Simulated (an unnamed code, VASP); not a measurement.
**AlB2N3: VASP beside the unnamed code**

```
Al B N
1.0
    -1.35639    1.35639    5.45856
     1.35639   -1.35639    5.45856
     1.35639    1.35639   -5.45856
Al B N
1 2 3
Direct
  0.50000 0.50000 0.00000
  0.81984 0.81984 0.00000
  0.18016 0.18016 0.00000
  0.00000 0.00000 0.00000
  0.68010 0.68010 0.00000
  0.31990 0.31990 0.00000
```

Alike in both runs: functional PBE; k mesh 14 × 14 × 14; occupations gaussian, width 0.02 eV; no spin polarisation.

The unnamed code relaxed the structure, and its values are those at the end. VASP's run is a single point on that final structure, the one shown.

|  | VASP | unnamed code |
| --- | --- | --- |
| version | VASP 6.6.1 | unnamed code |
| potentials or method | VASP PAW PBE potentials, release 64 (Al, B, N) | scalar-relativistic, plane waves, PAW |
| plane-wave cutoff (eV) | 600 | 420 |
| valence electrons in the cell | 24 | 24 |

The unnamed code gave:

| Quantity | Value |
| --- | --- |
| gap on the k mesh at the Fermi level (eV) | 0.86 |
| least direct gap on the mesh (eV) | 2.36 |
| pressure (GPa) | 0.0 |
| rms of the force components (eV/Å) | 0.000 |

Problem. Which values does VASP return?

Solution. gap on the k mesh at the Fermi level (eV): 0.86; least direct gap on the mesh (eV): 2.35; pressure (GPa): -0.3; rms of the force components (eV/Å): 0.015.

With one functional, cell and mesh, what is left measures potentials, basis and numerics.

How long it took:

- unnamed code: 44 s of wall time on 1 thread of an Arm Neoverse V1, started by `dft run input.yaml --threads 1 --pin off --max-ram 2560MiB --backend cpu --events-out ev --progress --plain --runs-dir out`.

Each run was timed once on a host shared with other jobs, which can slow it. The unnamed code's time covers its whole relaxation, of 4 steps. The unnamed code was a development build.
